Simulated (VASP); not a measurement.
# BaTiO3 (Pm-3m) in VASP: further runs

BaTiO3 is run at these levels: PBE; tasks: single point.

Program: VASP 6.6.1. These are calculated values, not measurements. Logs are shortened: lines on timing, memory, paths and dates and some standing lists are left out, and cuts for length are marked.

## Step 1: The cell of the first run

Symmetry: Pm-3m, No. 221, cubic system. The conventional cell has a = 4.019 Å, b = 4.019 Å, c = 4.019 Å, α = 90.00°, β = 90.00°, γ = 90.00°. Within 3.7 Å of Ba (site symmetry m-3m) lie 12 O at 2.84 Å and 8 Ti at 3.48 Å. Within 2.7 Å of O (site symmetry 4/mmm) lie 2 Ti at 2.01 Å. Ti (site symmetry m-3m) has 6 O at 2.01 Å within 2.7 Å.

## Step 2: Single point, PBE

INCAR reads:

```
PREC = Accurate
ENCUT = 600
EDIFF = 1E-6
ISMEAR = 0
SIGMA = 0.1
LREAL = False
LASPH = True
NELM = 120
ALGO = Normal
ISIF = 2
LWAVE = False
LCHARG = True
GGA = PE
LELF = True
LVHAR = True
NBANDS = 28
GGA_COMPAT = False
```

KPOINTS reads:

```
regular mesh
0
Gamma
  4 4 4
```

POSCAR reads:

```
BaTiO3
1.0
    4.0194532084      0.0000000000      0.0000000000
    0.0000000000      4.0194532084      0.0000000000
    0.0000000000      0.0000000000      4.0194532084
Ba O Ti
1 3 1
Direct
    0.0000000000      0.0000000000      0.0000000000
    0.5000000000      0.5000000000      0.0000000000
    0.0000000000      0.5000000000      0.5000000000
    0.5000000000      0.0000000000      0.5000000000
    0.5000000000      0.5000000000      0.5000000000
```

Potentials or basis: VASP PAW PBE potentials, release 64 (Ba_sv, O, Ti_sv).

Started as:

```sh
$ cat potpaw_PBE.64/Ba_sv/POTCAR potpaw_PBE.64/O/POTCAR potpaw_PBE.64/Ti_sv/POTCAR > POTCAR
$ mpirun -np 1 vasp_std > vasp.out
```

OUTCAR:

```text
PREC = Accurate
   ENCUT = 600
   EDIFF = 1E-6
   ISMEAR = 0
   LREAL = False
   LASPH = True
   NELM = 120
   ISIF = 2
   GGA = PE

 ion  position               nearest neighbor table
   1  0.000  0.000  0.000-   2 2.84   3 2.84   4 2.84   3 2.84   4 2.84   2 2.84   3 2.84   3 2.84
                             2 2.84   4 2.84   4 2.84   2 2.84   5 3.48   5 3.48   5 3.48   5 3.48
   2  0.500  0.500  0.000-   5 2.01   5 2.01   1 2.84   1 2.84   1 2.84   1 2.84
   3  0.000  0.500  0.500-   5 2.01   5 2.01   1 2.84   1 2.84   1 2.84   1 2.84
   4  0.500  0.000  0.500-   5 2.01   5 2.01   1 2.84   1 2.84   1 2.84   1 2.84
   5  0.500  0.500  0.500-   2 2.01   3 2.01   4 2.01   2 2.01   4 2.01   3 2.01   1 3.48   1 3.48
                             1 3.48   1 3.48   1 3.48   1 3.48   1 3.48   1 3.48

  LATTYP: Found a simple cubic cell.
 ALAT       =     4.0194532084

  Lattice vectors:

 A1 = (   4.0194532084,   0.0000000000,   0.0000000000)
 A2 = (   0.0000000000,   4.0194532084,   0.0000000000)
 A3 = (   0.0000000000,   0.0000000000,   4.0194532084)

Analysis of symmetry for initial positions (statically):
=====================================================================
 Subroutine PRICEL returns:
 Original cell was already a primitive cell.

 Routine SETGRP: Setting up the symmetry group for a
 simple cubic supercell.

 Subroutine GETGRP returns: Found 48 space group operations
 (whereof 48 operations were pure point group operations)
 out of a pool of 48 trial point group operations.

The static configuration has the point symmetry O_h .

Analysis of symmetry for dynamics (positions and initial velocities):
=====================================================================
 Subroutine PRICEL returns:
 Original cell was already a primitive cell.

 Routine SETGRP: Setting up the symmetry group for a
 simple cubic supercell.

 Subroutine GETGRP returns: Found 48 space group operations
 (whereof 48 operations were pure point group operations)
 out of a pool of 48 trial point group operations.

The dynamic configuration has the point symmetry O_h .

 Subroutine INISYM returns: Found 48 space group operations
 (whereof 48 operations are pure point group operations),
 and found     1 'primitive' translations

----------------------------------------------------------------------------------------

                                     Primitive cell

  volume of cell :      64.9383

  direct lattice vectors                    reciprocal lattice vectors
     4.019453208  0.000000000  0.000000000     0.248790059  0.000000000  0.000000000
     0.000000000  4.019453208  0.000000000     0.000000000  0.248790059  0.000000000
     0.000000000  0.000000000  4.019453208     0.000000000  0.000000000  0.248790059

  length of vectors
     4.019453208  4.019453208  4.019453208     0.248790059  0.248790059  0.248790059

  position of ions in fractional coordinates (direct lattice)
     0.000000000  0.000000000  0.000000000
     0.500000000  0.500000000  0.000000000
     0.000000000  0.500000000  0.500000000
     0.500000000  0.000000000  0.500000000
     0.500000000  0.500000000  0.500000000

  ion indices of the primitive-cell ions
   primitive index   ion index
                 1           1
                 2           2
                 3           3
                 4           4
                 5           5

----------------------------------------------------------------------------------------

 KPOINTS: regular mesh

Automatic generation of k-mesh.
 Grid dimensions read from file:
 generate k-points for:    4    4    4

 Generating k-lattice:

  Cartesian coordinates                     Fractional coordinates (reciprocal lattice)
     0.062197515  0.000000000  0.000000000     0.250000000  0.000000000  0.000000000
     0.000000000  0.062197515  0.000000000     0.000000000  0.250000000  0.000000000
     0.000000000  0.000000000  0.062197515     0.000000000  0.000000000  0.250000000

  Length of vectors
     0.062197515  0.062197515  0.062197515

  Shift w.r.t. Gamma in fractional coordinates (k-lattice)
     0.000000000  0.000000000  0.000000000

 Subroutine IBZKPT returns following result:
 ===========================================

 Found     10 irreducible k-points:

 Following reciprocal coordinates:
            Coordinates               Weight
  0.000000  0.000000  0.000000      1.000000
  0.250000  0.000000  0.000000      6.000000
  0.500000  0.000000  0.000000      3.000000
  0.250000  0.250000  0.000000     12.000000
  0.500000  0.250000  0.000000     12.000000
  0.500000  0.500000  0.000000      3.000000
  0.250000  0.250000  0.250000      8.000000
  0.500000  0.250000  0.250000     12.000000
  0.500000  0.500000  0.250000      6.000000
  0.500000  0.500000  0.500000      1.000000
   k-points           NKPTS =     10   k-points in BZ     NKDIM =     10   number of bands    NBANDS=     28
   number of dos      NEDOS =    301   number of ions     NIONS =      5
   total plane-waves  NPLWV =  32768
   dimension x,y,z NGX =    32 NGY =   32 NGZ =   32
   dimension x,y,z NGXF=    64 NGYF=   64 NGZF=   64
   ions per type =               1   3   1
   NGX,Y,Z   is equivalent  to a cutoff of  13.24, 13.24, 13.24 a.u.
   NGXF,Y,Z  is equivalent  to a cutoff of  26.47, 26.47, 26.47 a.u.
 SYSTEM =  unknown system
   PREC   = accura    normal or accurate (medium, high low for compatibility)
   ISTART =      0    job   : 0-new  1-cont  2-samecut
   ICHARG =      2    charge: 1-file 2-atom 10-const
   ISPIN  =      1    spin polarized calculation?
   LNONCOLLINEAR =      F non collinear calculations
   LSORBIT =      F    spin-orbit coupling
   LASPH  =      T    aspherical Exc in radial PAW
   ENCUT  =  600.0 eV  44.10 Ry    6.64 a.u.   8.03  8.03  8.03*2*pi/ulx,y,z
   NELM   =    120;   NELMIN=  2; NELMDL= -5     # of ELM steps
   EDIFF  = 0.1E-05   stopping-criterion for ELM
   LREAL  =      F    real-space projection
   EDIFFG = 0.1E-04   stopping-criterion for IOM
   NSW    =      0    number of steps for IOM
   IBRION =     -1    ionic relax: 0-MD 1-quasi-New 2-CG
   NFREE  =      0    steps in history (QN), initial steepest desc. (CG)
   ISIF   =      2    stress and relaxation
   ISYM   =      2    0-nonsym 1-usesym 2-fastsym
   POTIM  = 0.5000    time-step for ionic-motion
   TEBEG  =    0.0;   TEEND  =   0.0 temperature during run
   PSTRESS=    0.0 pullay stress
   NELECT =      40.0000    total number of electrons
   NUPDOWN=      -1.0000    fix difference up-down
   EMIN   =  10.00;   EMAX   =-10.00  energy-range for DOS
   EFERMI =   0.00;   METHOD = LEGACY
   ISMEAR =     0;   SIGMA  =   0.10  broadening in eV -4-tet -1-fermi 0-gaus
   EFERMI_NEDOS =   21; number of points for ismear=-14 and -15
   IALGO  =     38    algorithm
   IMIX   =      4    mixing-type and parameters
     AMIX     =   0.40;   BMIX     =  1.00
     AMIX_MAG =   1.60;   BMIX_MAG =  1.00
  volume/ion in A,a.u.               =      12.99        87.65
  Fermi-wavevector in a.u.,A,eV,Ry     =   1.392925  2.632247 26.398583  1.940241
  Thomas-Fermi vector in A             =   2.516621
   LORBIT       =      0    0 simple, 1 ext, 2 COOP (PROOUT), +10 PAW based schemes
   GGA     = PE    functional components
   LHFCALC =     F    Hartree Fock is set to
   AEXX    =    0.0000 exact exchange contribution
   IVDW    =     0    specifies the selected vdW correction
   LEPSILON=     F    determine dielectric tensor
   LRPA    =     F    only Hartree local field effects (RPA)
 non-spin polarized calculation
 Gauss-broadening in eV      SIGMA  =   0.10
  energy-cutoff  :      600.00
  volume of cell :       64.94
 maximum number of plane-waves:      2178
   NGX = 17   NGY = 17   NGZ = 17

 number of electron      40.0000005 magnetization

 Free energy of the ion-electron system (eV)
  ---------------------------------------------------
  ext. energy  EPLUGINS =         0.00000000
  ---------------------------------------------------
  free energy    TOTEN  =       -39.97155060 eV

  energy without entropy =      -39.97155060  energy(sigma->0) =      -39.97155060

 E-fermi :   4.1910     XC(G=0): -11.1932

 val. band max:        3.7398051120   @ k =   0.5000   0.5000   0.5000
 cond. band min:       5.4411287872   @ k =   0.0000   0.0000   0.0000
 fundamental gap:      1.7013236751
 Fermi energy:         4.1910090014

 k-point     1 :       0.0000    0.0000    0.0000
  band No.  band energies     occupation
      1     -52.9767      2.00000
      2     -29.1800      2.00000
      3     -29.1800      2.00000
      4     -29.1800      2.00000
      5     -21.1056      2.00000
      6     -13.1250      2.00000
[... 20 lines left out ...]
     27       8.7743      0.00000
     28      10.9839      0.00000

 k-point     2 :       0.2500    0.0000    0.0000
  band No.  band energies     occupation
      1     -52.9763      2.00000
      2     -29.2045      2.00000
      3     -29.1791      2.00000
      4     -29.1791      2.00000
      5     -21.0506      2.00000
      6     -13.1872      2.00000
[... 20 lines left out ...]
     27       9.8753      0.00000
     28      12.0461      0.00000

 k-point     3 :       0.5000    0.0000    0.0000
  band No.  band energies     occupation
      1     -52.9758      2.00000
      2     -29.2287      2.00000
      3     -29.1781      2.00000
      4     -29.1781      2.00000
      5     -20.9941      2.00000
      6     -13.3302      2.00000
[... 20 lines left out ...]
     27      11.2668      0.00000
     28      11.8831      0.00000

 k-point     4 :       0.2500    0.2500    0.0000
  band No.  band energies     occupation
      1     -52.9758      2.00000
      2     -29.2036      2.00000
      3     -29.2029      2.00000
      4     -29.1782      2.00000
      5     -21.0049      2.00000
      6     -13.0821      2.00000
[... 144 lines left out ...]
     27      11.9394      0.00000
     28      11.9877      0.00000

 k-point     9 :       0.5000    0.5000    0.2500
  band No.  band energies     occupation
      1     -52.9744      2.00000
      2     -29.2245      2.00000
      3     -29.2245      2.00000
      4     -29.2000      2.00000
      5     -20.8904      2.00000
      6     -12.5037      2.00000
[... 20 lines left out ...]
     27      11.7184      0.00000
     28      11.7184      0.00000

 k-point    10 :       0.5000    0.5000    0.5000
  band No.  band energies     occupation
      1     -52.9739      2.00000
      2     -29.2234      2.00000
      3     -29.2234      2.00000
      4     -29.2234      2.00000
      5     -20.8588      2.00000
      6     -12.2274      2.00000
[... 20 lines left out ...]
     27      11.2566      0.00000
     28      11.2566      0.00000

------------------------ aborting loop because EDIFF is reached ----------------------------------------

  FORCE on cell =-STRESS in cart. coord.  units (eV):
  Direction    XX          YY          ZZ          XY          YZ          ZX
  --------------------------------------------------------------------------------------
  -------------------------------------------------------------------------------------
  Total        0.6337795      0.6337795      0.6337795      0.0000000     -0.0000000      0.0000000
  in kB       15.6367981     15.6367981     15.6367981      0.0000000     -0.0000000      0.0000000
  external PRESSURE =      15.6367981 kB  Pullay stress =       0.0000000 kB

 VOLUME and BASIS-vectors are now :
 -----------------------------------------------------------------------------
  energy-cutoff  :      600.00
  volume of cell :       64.94
      direct lattice vectors                 reciprocal lattice vectors
     4.019453208  0.000000000  0.000000000     0.248790059  0.000000000  0.000000000
     0.000000000  4.019453208  0.000000000     0.000000000  0.248790059  0.000000000
     0.000000000  0.000000000  4.019453208     0.000000000  0.000000000  0.248790059

 POSITION                                       TOTAL-FORCE (eV/Angst)
 -----------------------------------------------------------------------------------
      0.00000      0.00000      0.00000         0.000000      0.000000      0.000000
      2.00973      2.00973      0.00000         0.000000      0.000000      0.000000
      0.00000      2.00973      2.00973         0.000000      0.000000      0.000000
      2.00973      0.00000      2.00973         0.000000      0.000000      0.000000
      2.00973      2.00973      2.00973         0.000000      0.000000      0.000000
 -----------------------------------------------------------------------------------
    total drift:                                0.000000     -0.000000     -0.000000

  FREE ENERGIE OF THE ION-ELECTRON SYSTEM (eV)
  ---------------------------------------------------
  free  energy   TOTEN  =       -39.9715506009 eV

  energy  without entropy=      -39.9715506009  energy(sigma->0) =      -39.97155060
```

Run time: 21 s. Hardware: 1 thread of Intel Xeon 8259CL, shared host; peak memory 0.19 GiB.

What came out:

- Free energy: -39.9716 eV
- Pressure: 1.6 GPa
- Band gap on the k mesh: 1.70 eV (least direct gap 1.86 eV)

Caveat: spin-orbit coupling is left out, which moves the levels of the heavy elements.

## Step 3: Single point, PBE

INCAR reads:

```
PREC = Accurate
ENCUT = 600
EDIFF = 1E-6
ISMEAR = 0
SIGMA = 0.02
LREAL = F
LASPH = T
NELM = 120
ALGO = Normal
ISIF = 2
LWAVE = F
LCHARG = T
GGA = PE
LELF = T
LVHAR = T
NBANDS = 28
GGA_COMPAT = F
```

KPOINTS reads:

```
Automatic mesh
0
Gamma
  8 8 8
```

POSCAR is that of step 2.

Potentials or basis: VASP PAW PBE potentials, release 64 (Ba_sv, O, Ti_sv).

Started as:

```sh
$ cat potpaw_PBE.64/Ba_sv/POTCAR potpaw_PBE.64/O/POTCAR potpaw_PBE.64/Ti_sv/POTCAR > POTCAR
$ mpirun -np 1 vasp_std > vasp.out
```

Wall time 56 s (1 thread of Intel Xeon 8259CL, shared host); peak memory 0.23 GiB.

The run converged. Its results:

| Item | Value |
| --- | --- |
| Free energy | -39.9885 eV |
| Pressure | 1.5 GPa |
| Band gap on the k mesh | 1.72 eV (least direct gap 1.88 eV) |

Levels at points of the mesh, in eV from the valence-band top:
| k point | band 16 | band 17 | band 18 | band 19 | band 20 | band 21 | band 22 | band 23 | band 24 | band 25 |
| --- | --- | --- | --- | --- | --- | --- | --- | --- | --- | --- |
| (0.00, 0.00, 0.00) | -1.07 | -1.07 | -0.16 | -0.16 | -0.16 | 1.72 | 1.72 | 1.72 | 3.82 | 3.82 |
| (0.50, 0.00, 0.00) | -1.88 | -1.81 | -1.81 | -0.71 | -0.71 | 1.87 | 3.42 | 3.42 | 3.82 | 5.80 |
| (0.50, 0.50, 0.00) | -2.65 | -1.72 | -0.88 | -0.88 | -0.09 | 3.43 | 3.43 | 3.84 | 4.65 | 7.53 |
| (0.50, 0.50, 0.50) | -2.41 | -2.41 | 0.00 | 0.00 | 0.00 | 4.08 | 4.08 | 4.08 | 6.67 | 6.67 |

Caveat: spin-orbit coupling is left out, which moves the levels of the heavy elements.

## Step 4: Single point, PBE

INCAR reads:

```
SYSTEM = BaTiO3
ALGO = Normal ; EDIFF = 1E-6
ENCUT = 600 ; GGA = PE
GGA_COMPAT = .FALSE. ; ISIF = 2
ISMEAR = 0 ; LASPH = .TRUE.
LCHARG = .TRUE. ; LELF = .TRUE.
LREAL = .FALSE. ; LVHAR = .TRUE.
LWAVE = .FALSE. ; NBANDS = 28
NELM = 120 ; PREC = Accurate
SIGMA = 0.02
```

KPOINTS reads:

```
k-points
0
G
  8 8 8
  0 0 0
```

POSCAR is that of step 3.

Potentials or basis: VASP PAW PBE potentials, release 64 (Ba_sv, O, Ti_sv).

Started as:

```sh
$ cat potpaw_PBE.64/Ba_sv/POTCAR potpaw_PBE.64/O/POTCAR potpaw_PBE.64/Ti_sv/POTCAR > POTCAR
$ mpirun -np 1 vasp_std > vasp.out
```

OUTCAR:

```text
SYSTEM = BaTiO3
   EDIFF = 1E-6
   ENCUT = 600
   GGA = PE
   ISIF = 2
   ISMEAR = 0
   LASPH = .TRUE.
   LREAL = .FALSE.
   NELM = 120
   PREC = Accurate

 ion  position               nearest neighbor table
   1  0.000  0.000  0.000-   2 2.84   3 2.84   4 2.84   3 2.84   4 2.84   2 2.84   3 2.84   3 2.84
                             2 2.84   4 2.84   4 2.84   2 2.84   5 3.48   5 3.48   5 3.48   5 3.48
   2  0.500  0.500  0.000-   5 2.01   5 2.01   1 2.84   1 2.84   1 2.84   1 2.84
[... 952 lines left out ...]
  -------------------------------------------------------------------------------------
  Total        0.6182957      0.6182957      0.6182957      0.0000000     -0.0000000      0.0000000
  in kB       15.2547772     15.2547772     15.2547772      0.0000000     -0.0000000      0.0000000
  external PRESSURE =      15.2547772 kB  Pullay stress =       0.0000000 kB

 VOLUME and BASIS-vectors are now :
 -----------------------------------------------------------------------------
  energy-cutoff  :      600.00
  volume of cell :       64.94
      direct lattice vectors                 reciprocal lattice vectors
     4.019453208  0.000000000  0.000000000     0.248790059  0.000000000  0.000000000
     0.000000000  4.019453208  0.000000000     0.000000000  0.248790059  0.000000000
     0.000000000  0.000000000  4.019453208     0.000000000  0.000000000  0.248790059

 POSITION                                       TOTAL-FORCE (eV/Angst)
 -----------------------------------------------------------------------------------
      0.00000      0.00000      0.00000         0.000000      0.000000      0.000000
      2.00973      2.00973      0.00000         0.000000      0.000000      0.000000
      0.00000      2.00973      2.00973         0.000000      0.000000      0.000000
      2.00973      0.00000      2.00973         0.000000      0.000000      0.000000
      2.00973      2.00973      2.00973         0.000000      0.000000      0.000000
 -----------------------------------------------------------------------------------
    total drift:                                0.000000     -0.000000     -0.000000

  FREE ENERGIE OF THE ION-ELECTRON SYSTEM (eV)
  ---------------------------------------------------
  free  energy   TOTEN  =       -39.9884955013 eV

  energy  without entropy=      -39.9884955013  energy(sigma->0) =      -39.98849550
```

OSZICAR:

```text
N       E                     dE             d eps       ncg     rms          rms(c)
DAV:   1     0.471610395242E+03    0.47161E+03   -0.22550E+04  1960   0.171E+03
DAV:   2     0.346917802709E+01   -0.46814E+03   -0.44503E+03  2152   0.455E+02
DAV:   3    -0.484315763399E+02   -0.51901E+02   -0.51307E+02  2732   0.147E+02
DAV:   4    -0.509703870538E+02   -0.25388E+01   -0.25335E+01  2912   0.279E+01
DAV:   5    -0.510507691070E+02   -0.80382E-01   -0.80365E-01  2652   0.375E+00    0.226E+01
DAV:   6    -0.402113218570E+02    0.10839E+02   -0.58098E+01  2748   0.655E+01    0.983E+00
DAV:   7    -0.401591706113E+02    0.52151E-01   -0.10210E+01  2596   0.229E+01    0.647E+00
DAV:   8    -0.399838181678E+02    0.17535E+00   -0.66380E-01  2424   0.699E+00    0.341E+00
DAV:   9    -0.400199084856E+02   -0.36090E-01   -0.36596E-01  2768   0.514E+00    0.163E+00
DAV:  10    -0.399926861754E+02    0.27222E-01   -0.17788E-01  2296   0.433E+00    0.545E-01
DAV:  11    -0.399885343009E+02    0.41519E-02   -0.19468E-02  2644   0.919E-01    0.148E-01
DAV:  12    -0.399888099325E+02   -0.27563E-03   -0.25036E-03  2440   0.465E-01    0.155E-01
DAV:  13    -0.399884939507E+02    0.31598E-03   -0.95083E-04  2292   0.322E-01    0.240E-02
DAV:  14    -0.399884947088E+02   -0.75814E-06   -0.37476E-05  2520   0.408E-02    0.107E-02
DAV:  15    -0.399884959081E+02   -0.11993E-05   -0.47055E-06  2264   0.175E-02    0.610E-03
DAV:  16    -0.399884955013E+02    0.40682E-06   -0.21902E-06  1624   0.156E-02
   1 F= -.39988496E+02 E0= -.39988496E+02  d E =-.883678E-69
```

stdout:

```text
POSCAR found type information on POSCAR BaO Ti
 POSCAR found :  3 types and       5 ions
 scaLAPACK will be used
 LDA part: xc-table for (Slater+PW92), standard interpolation
 POSCAR, INCAR and KPOINTS ok, starting setup
 FFT: planning ... GRIDC
 FFT: planning ... GRID_SOFT
 FFT: planning ... GRID
 WAVECAR not read
 entering main loop
```

Run time: 56 s. Hardware: 1 thread of Intel Xeon 8259CL, shared host; peak memory 0.23 GiB.

Results:

* Free energy: -39.9885 eV
* Pressure: 1.5 GPa
* Band gap on the k mesh: 1.72 eV (least direct gap 1.88 eV)

Levels at points of the mesh, in eV from the valence-band top:
```csv
k point,band 18,band 19,band 20,band 21,band 22,band 23
"(0.00, 0.00, 0.00)",-0.16,-0.16,-0.16,1.72,1.72,1.72
"(0.50, 0.00, 0.00)",-1.81,-0.71,-0.71,1.87,3.42,3.42
"(0.50, 0.50, 0.00)",-0.88,-0.88,-0.09,3.43,3.43,3.84
"(0.50, 0.50, 0.50)",0.00,0.00,0.00,4.08,4.08,4.08
```

Caveat: spin-orbit coupling is left out, which moves the levels of the heavy elements. A k mesh can miss the band edges.
